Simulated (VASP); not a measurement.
Crystal: AlC3.

```
Al C
1.0
     3.20793    0.00000    0.00000
     0.00000    3.20793    0.00000
     0.00000    0.00000    3.20793
Al C
1 3
Direct
  0.00000 0.00000 0.00000
  0.00000 0.50000 0.50000
  0.50000 0.00000 0.50000
  0.50000 0.50000 0.00000
```

- Program: VASP 6.6.1
- Task: relaxation of cell and atoms
- Functional: revPBE
- Dispersion: D3(BJ)
- Potentials or basis: VASP PAW PBE potentials, release 64 (Al, C)
- Cutoff: 600 eV
- k mesh: 8 × 8 × 8
- Occupations: methfessel-paxton, width 0.15 eV
- Spin: no spin polarisation

At the start: pressure -6.3 GPa; volume 8.25 Å³/atom.

Where does the relaxation end?

Over 3 steps the energy falls by 6.4 meV/atom and the volume is 7.94 Å³/atom (-3.8 %); space group Pm-3m (No. 221, to 0.1 Å) before and after.

Step by step:
```
step  energy change (eV)  largest force (eV/Å)  pressure (GPa)  volume (Å³)
   1              0.0000                0.0000           -6.31        33.01
   2             -0.0241                0.0000            1.54        31.48
   3             -0.0255                0.0000            0.01        31.76
```

Final structure:
```
Al C
1.0
     3.16673    0.00000    0.00000
     0.00000    3.16673    0.00000
     0.00000    0.00000    3.16673
Al C
1 3
Direct
  0.00000 0.00000 0.00000
  0.00000 0.50000 0.50000
  0.50000 0.00000 0.50000
  0.50000 0.50000 0.00000
```

Caveat: the PAW data sets were made with another functional, which shifts forces and pressure a little; an odd number of electrons without spin polarisation forces a metal; a magnetic or distorted state may lie lower.

Timing: the revPBE+D3(BJ) cell relaxation behind this (4 atoms in its input) took 22 s of wall time on one MPI rank of Intel Xeon 8481C. Command: `mpirun -np 1 vasp_std > vasp.out`. The host was shared with other jobs, which can slow a run.
